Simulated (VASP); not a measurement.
# Ge (Cmcm) in VASP: single point with PBEsol

Aim: the single point of Ge with PBEsol.

All numbers are computed with VASP 6.6.1; they aren't measurements. Logs are shortened: lines on timing, memory, paths and dates and some standing lists are left out, and cuts for length are marked.

## (1) The cell of the first run

The structure is orthorhombic, space group Cmcm (No. 63). The conventional cell has a = 2.976 Å, b = 5.189 Å, c = 4.728 Å, α = 90.00°, β = 90.00°, γ = 90.00°. Within 3.9 Å of Ge (site symmetry m2m) lie 12 Ge at 2.92 to 2.99 Å.

This isn't the form of Ge at room conditions, which is diamond.

## (2) Single point, PBEsol

Contents of INCAR:

```
ALGO = Normal ; EDIFF = 1E-6
ENCUT = 500 ; GGA = PS
GGA_COMPAT = F ; ISIF = 2
ISMEAR = -1 ; LASPH = T
LCHARG = T ; LELF = T
LREAL = F ; LVHAR = T
LWAVE = F ; NBANDS = 21
NELM = 120 ; PREC = Accurate
SIGMA = 0.1
```

Contents of KPOINTS:

```
k-points
0
Gamma
  13 13 7
```

Contents of POSCAR:

```
Ge
1.0
    1.4880530000     -2.5946900000      0.0000000000
    1.4880530000      2.5946900000      0.0000000000
    0.0000000000      0.0000000000      4.7275960000
Ge
2
Direct
    0.6665530000      0.3334470000      0.2500000000
    0.3334470000      0.6665530000      0.7500000000
```

Potentials or basis: VASP PAW PBE potentials, release 64 (Ge_d).

Command:

```bash
> cat potpaw_PBE.64/Ge_d/POTCAR > POTCAR
> mpirun -np 1 vasp_std > vasp.out
```

OUTCAR:

```text
EDIFF = 1E-6
   ENCUT = 500
   GGA = PS
   ISIF = 2
   ISMEAR = -1
   LASPH = T
   LREAL = F
   NELM = 120
   PREC = Accurate

 ion  position               nearest neighbor table
   1  0.667  0.333  0.250-
   2  0.333  0.667  0.750-

  LATTYP: Found a base centered orthorhombic cell.
 ALAT       =     2.9761060000
 B/A-ratio  =     1.7436811726
 C/A-ratio  =     1.5885173445

  Lattice vectors:

 A1 = (   1.4880530000,  -2.5946900000,   0.0000000000)
 A2 = (   1.4880530000,   2.5946900000,   0.0000000000)
 A3 = (   0.0000000000,   0.0000000000,   4.7275960000)

Analysis of symmetry for initial positions (statically):
=====================================================================
 Subroutine PRICEL returns:
 Original cell was already a primitive cell.

 Routine SETGRP: Setting up the symmetry group for a
 base centered orthorhombic supercell.

 Subroutine GETGRP returns: Found  8 space group operations
 (whereof  4 operations were pure point group operations)
 out of a pool of  8 trial point group operations.

The static configuration has the point symmetry C_2h.
 The point group associated with its full space group is D_2h.

Analysis of symmetry for dynamics (positions and initial velocities):
=====================================================================
 Subroutine PRICEL returns:
 Original cell was already a primitive cell.

 Routine SETGRP: Setting up the symmetry group for a
 base centered orthorhombic supercell.

 Subroutine GETGRP returns: Found  8 space group operations
 (whereof  4 operations were pure point group operations)
 out of a pool of  8 trial point group operations.

The dynamic configuration has the point symmetry C_2h.
 The point group associated with its full space group is D_2h.

 Subroutine INISYM returns: Found  8 space group operations
 (whereof  4 operations are pure point group operations),
 and found     1 'primitive' translations

----------------------------------------------------------------------------------------

                                     Primitive cell
[... 80 lines left out ...]
   NGXF,Y,Z  is equivalent  to a cutoff of  26.68, 26.68, 25.32 a.u.
 SYSTEM =  unknown system
   PREC   = accura    normal or accurate (medium, high low for compatibility)
   ISTART =      0    job   : 0-new  1-cont  2-samecut
   ICHARG =      2    charge: 1-file 2-atom 10-const
   ISPIN  =      1    spin polarized calculation?
   LNONCOLLINEAR =      F non collinear calculations
   LSORBIT =      F    spin-orbit coupling
   LASPH  =      T    aspherical Exc in radial PAW
   ENCUT  =  500.0 eV  36.75 Ry    6.06 a.u.   5.45  5.45  8.62*2*pi/ulx,y,z
   NELM   =    120;   NELMIN=  2; NELMDL= -5     # of ELM steps
   EDIFF  = 0.1E-05   stopping-criterion for ELM
   LREAL  =      F    real-space projection
   EDIFFG = 0.1E-04   stopping-criterion for IOM
   NSW    =      0    number of steps for IOM
   IBRION =     -1    ionic relax: 0-MD 1-quasi-New 2-CG
   NFREE  =      0    steps in history (QN), initial steepest desc. (CG)
   ISIF   =      2    stress and relaxation
   ISYM   =      2    0-nonsym 1-usesym 2-fastsym
   POTIM  = 0.5000    time-step for ionic-motion
   TEBEG  =    0.0;   TEEND  =   0.0 temperature during run
   PSTRESS=    0.0 pullay stress
   NELECT =      28.0000    total number of electrons
   NUPDOWN=      -1.0000    fix difference up-down
   EMIN   =  10.00;   EMAX   =-10.00  energy-range for DOS
   EFERMI =   0.00;   METHOD = LEGACY
   ISMEAR =    -1;   SIGMA  =   0.10  broadening in eV -4-tet -1-fermi 0-gaus
   EFERMI_NEDOS =   21; number of points for ismear=-14 and -15
   IALGO  =     38    algorithm
   IMIX   =      4    mixing-type and parameters
     AMIX     =   0.40;   BMIX     =  1.00
     AMIX_MAG =   1.60;   BMIX_MAG =  1.00
  volume/ion in A,a.u.               =      18.25       123.18
  Fermi-wavevector in a.u.,A,eV,Ry     =   1.498544  2.831837 30.553698  2.245633
  Thomas-Fermi vector in A             =   2.610289
   LORBIT       =      0    0 simple, 1 ext, 2 COOP (PROOUT), +10 PAW based schemes
   GGA     = PS    functional components
   LHFCALC =     F    Hartree Fock is set to
   AEXX    =    0.0000 exact exchange contribution
   IVDW    =     0    specifies the selected vdW correction
   LEPSILON=     F    determine dielectric tensor
   LRPA    =     F    only Hartree local field effects (RPA)
 non-spin polarized calculation
  energy-cutoff  :      500.00
  volume of cell :       36.51
 maximum number of plane-waves:       957
 NGX is ok and might be reduce to    24

 number of electron      28.0000012 magnetization

 Free energy of the ion-electron system (eV)
  ---------------------------------------------------
  ext. energy  EPLUGINS =         0.00000000
  ---------------------------------------------------
  free energy    TOTEN  =        -9.32995918 eV

  energy without entropy =       -9.29939795  energy(sigma->0) =       -9.31467857

 E-fermi :   7.0484     XC(G=0): -11.6049

 val. band max:        7.0460900322   @ k =   0.3077   0.1538   0.2857
 cond. band min:       7.0737412095   @ k =   0.2308   0.1538   0.1429
 fundamental gap:      0.0276511773
 Fermi energy:         7.0484049385

 k-point     1 :       0.0000    0.0000    0.0000
  band No.  band energies     occupation
      1     -17.6525      2.00000
      2     -17.6400      2.00000
      3     -17.6398      2.00000
      4     -17.6362      2.00000
      5     -17.6306      2.00000
      6     -17.6273      2.00000
[... 565 lines left out ...]
     20      17.1888      0.00000
     21      23.0251      0.00000

 [... further k-points ...]

------------------------ aborting loop because EDIFF is reached ----------------------------------------

  FORCE on cell =-STRESS in cart. coord.  units (eV):
  Direction    XX          YY          ZZ          XY          YZ          ZX
  --------------------------------------------------------------------------------------
  -------------------------------------------------------------------------------------
  Total        0.1741004      0.1462174      0.0194399      0.0000000     -0.0000000      0.0000000
  in kB        7.6407516      6.4170520      0.8531610      0.0000000     -0.0000000      0.0000000
  external PRESSURE =       4.9703215 kB  Pullay stress =       0.0000000 kB

 VOLUME and BASIS-vectors are now :
 -----------------------------------------------------------------------------
  energy-cutoff  :      500.00
  volume of cell :       36.51
      direct lattice vectors                 reciprocal lattice vectors
     1.488053000 -2.594690000  0.000000000     0.336009537 -0.192701248  0.000000000
     1.488053000  2.594690000  0.000000000     0.336009537  0.192701248  0.000000000
     0.000000000  0.000000000  4.727596000     0.000000000  0.000000000  0.211523997

 POSITION                                       TOTAL-FORCE (eV/Angst)
 -----------------------------------------------------------------------------------
      1.48805     -0.86431      1.18190         0.000000      0.002558      0.000000
      1.48805      0.86431      3.54570         0.000000     -0.002558     -0.000000
 -----------------------------------------------------------------------------------
    total drift:                               -0.000000     -0.000000     -0.000000

  FREE ENERGIE OF THE ION-ELECTRON SYSTEM (eV)
  ---------------------------------------------------
  free  energy   TOTEN  =        -9.3299591795 eV

  energy  without entropy=       -9.2993979509  energy(sigma->0) =       -9.31467857
```

It took 77 s on 1 thread of Intel Xeon 8481C, shared host; peak memory 0.24 GiB.

Results:

| Property | Result |
| --- | --- |
| Free energy | -9.3300 eV |
| Pressure | 0.5 GPa |
| Band gap on the k mesh | zero (bands 14 and 15 overlap by 9.18 eV) |

Forces in eV/Å, atoms in the order of the input:
```
Ge   0.000  0.003  0.000
Ge   0.000 -0.003  0.000
```

Stress tensor (GPa, compression positive):
```
0.76 0.00 0.00
0.00 0.64 0.00
0.00 0.00 0.09
```

Caveat: the PAW data sets were made with another functional, which shifts forces and pressure a little.

The gap in the log of VASP goes by the Fermi energy; the results here count the filled bands.